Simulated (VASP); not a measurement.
Wanted: the native input for a VASP 6.6.1 run.

| Property | Result |
| --- | --- |
| Task | single point |
| Functional | r2SCAN |
| Potentials or basis | VASP PAW PBE potentials, release 64 (Sc_sv, Al) |
| Cutoff | 520 eV |
| k mesh | 14 × 14 × 14 |
| Occupations | gaussian, width 0.1 eV |
| Spin | no spin polarisation |
| Dipole correction | no |
| Further INCAR settings | ALGO = Normal; EDIFF = 1e-07; NBANDS = 18 |

Crystal: ScAl3.

```xyz
4
Lattice="-2.0406 2.0406 4.4714 2.0406 -2.0406 4.4714 2.0406 2.0406 -4.4714" Properties=species:S:1:pos:R:3 pbc="T T T"
Sc    0.0000    0.0000    0.0000
Al    0.0000    2.0406    2.2357
Al    2.0406    0.0000    2.2357
Al    0.0000    0.0000    4.4714
```

The input as run:

POSCAR

```
ScAl3
1.0
   -2.0405763818      2.0405763818      4.4714106362
    2.0405763818     -2.0405763818      4.4714106362
    2.0405763818      2.0405763818     -4.4714106362
Sc Al
1 3
Direct
    0.0000000000      0.0000000000      0.0000000000
    0.7500000000      0.2500000000      0.5000000000
    0.2500000000      0.7500000000      0.5000000000
    0.5000000000      0.5000000000      0.0000000000
```

INCAR.step1

```
SYSTEM = ScAl3
ALGO = Normal
EDIFF = 1E-4
ENCUT = 520
GGA = PE
ISMEAR = 0
LASPH = .True.
LCHARG = .False.
LREAL = .False.
LWAVE = .True.
NBANDS = 18
NELM = 100
PREC = Accurate
SIGMA = 0.1
```

INCAR.step2

```
SYSTEM = ScAl3
ALGO = Normal
EDIFF = 1E-7
ENCUT = 520
ISIF = 2
ISMEAR = 0
ISTART = 1
LASPH = .True.
LCHARG = .False.
LMIXTAU = .True.
LREAL = .False.
LWAVE = .False.
METAGGA = R2SCAN
NBANDS = 18
NELM = 100
PREC = Accurate
SIGMA = 0.1
```

KPOINTS

```
k-points
0
Gamma
  14 14 14
  0 0 0
```

Potentials or basis: VASP PAW PBE potentials, release 64 (Sc_sv, Al).

Run with:

```console
$ cat potpaw_PBE.64/Sc_sv/POTCAR potpaw_PBE.64/Al/POTCAR > POTCAR
$ cp INCAR.step1 INCAR
$ mpirun -np 1 vasp_std > vasp.out
$ cp INCAR.step2 INCAR
$ mpirun -np 1 vasp_std > vasp.out
```

Results of the run:

| Property | Result |
| --- | --- |
| Pressure | -4.6 GPa |
| Band gap on the k mesh | zero (bands 10 and 11 overlap by 2.21 eV) |

Caveat: the cell stands under tension; the PAW data sets were made with another functional, which shifts forces and pressure a little.

Wall time 13 min on 1 thread of Intel(R) Xeon(R) 6975P-C (Granite Rapids), on a shared host, peak memory 0.49 GiB.
